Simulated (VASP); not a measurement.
Input of a VASP 6.6.1 run:

File POSCAR:

```
PbO2
1.0
    3.3690074052      0.0000000000      0.0000000000
   -1.6845037026      2.9176459984      0.0000000000
    0.0000000000      0.0000000000     28.7887581544
Pb O
1 2
Direct
    0.0000000000      0.0000000000      0.3126220295
    0.3333333333      0.6666666667      0.3487509885
    0.6666666667      0.3333333333      0.2764930704
```

The input INCAR.step1:

```
ALGO     = Normal         # electronic algorithm
DIPOL    = 0.5 0.5 0.313
EDIFF    = 1E-4           # SCF threshold, eV
ENCUT    = 520            # plane-wave cutoff, eV
GGA      = PE             # functional
IDIPOL   = 3            
ISMEAR   = 0              # smearing method
LASPH    = True           # aspherical terms in the spheres
LCHARG   = False          # write CHGCAR
LDIPOL   = True         
LREAL    = False          # projectors in reciprocal space
LWAVE    = True           # write WAVECAR
NBANDS   = 20             # bands
NELM     = 60             # most SCF steps
PREC     = Accurate       # precision mode
SIGMA    = 0.01           # smearing width, eV
```

The input INCAR.step2:

```
ALGO     = Normal         # electronic algorithm
DIPOL    = 0.5 0.5 0.313
EDIFF    = 1E-6           # SCF threshold, eV
ENCUT    = 520            # plane-wave cutoff, eV
IDIPOL   = 3            
ISIF     = 2              # what is computed and relaxed
ISMEAR   = 0              # smearing method
ISTART   = 1            
LASPH    = True           # aspherical terms in the spheres
LCHARG   = False          # write CHGCAR
LDIPOL   = True         
LMIXTAU  = True         
LREAL    = False          # projectors in reciprocal space
LWAVE    = False          # write WAVECAR
METAGGA  = R2SCAN         # meta-GGA
NBANDS   = 20             # bands
NELM     = 60             # most SCF steps
PREC     = Accurate       # precision mode
SIGMA    = 0.01           # smearing width, eV
```

KPOINTS

```
k-points
0
Gamma
  12 12 1
```

Potentials or basis: VASP PAW PBE potentials, release 64 (Pb_d, O).

The run is started by

```console
$ cat potpaw_PBE.64/Pb_d/POTCAR potpaw_PBE.64/O/POTCAR > POTCAR
$ cp INCAR.step1 INCAR
$ mpirun -np 1 vasp_std > vasp.out
$ cp INCAR.step2 INCAR
$ mpirun -np 1 vasp_std > vasp.out
```

Problem. Estimate the band gap on the k mesh.

Solution. 1.70 eV (least direct gap 1.98 eV).

Problem. Predict the largest force.

Solution. 0.083 eV/Å.

Forces on the atoms (eV/Å):
```
Pb   0.000  0.000  0.000
O    0.000  0.000  0.083
O    0.000  0.000 -0.083
```

Caveat: the PAW data sets were made with another functional, which shifts forces and pressure a little; spin-orbit coupling is left out, which moves the levels of the heavy elements.

The r2SCAN single point behind this (3 atoms in its input) needed 6.7 min of wall time on one MPI rank of AMD EPYC 9R45 (Zen 5). The host was shared, so the time is rough.
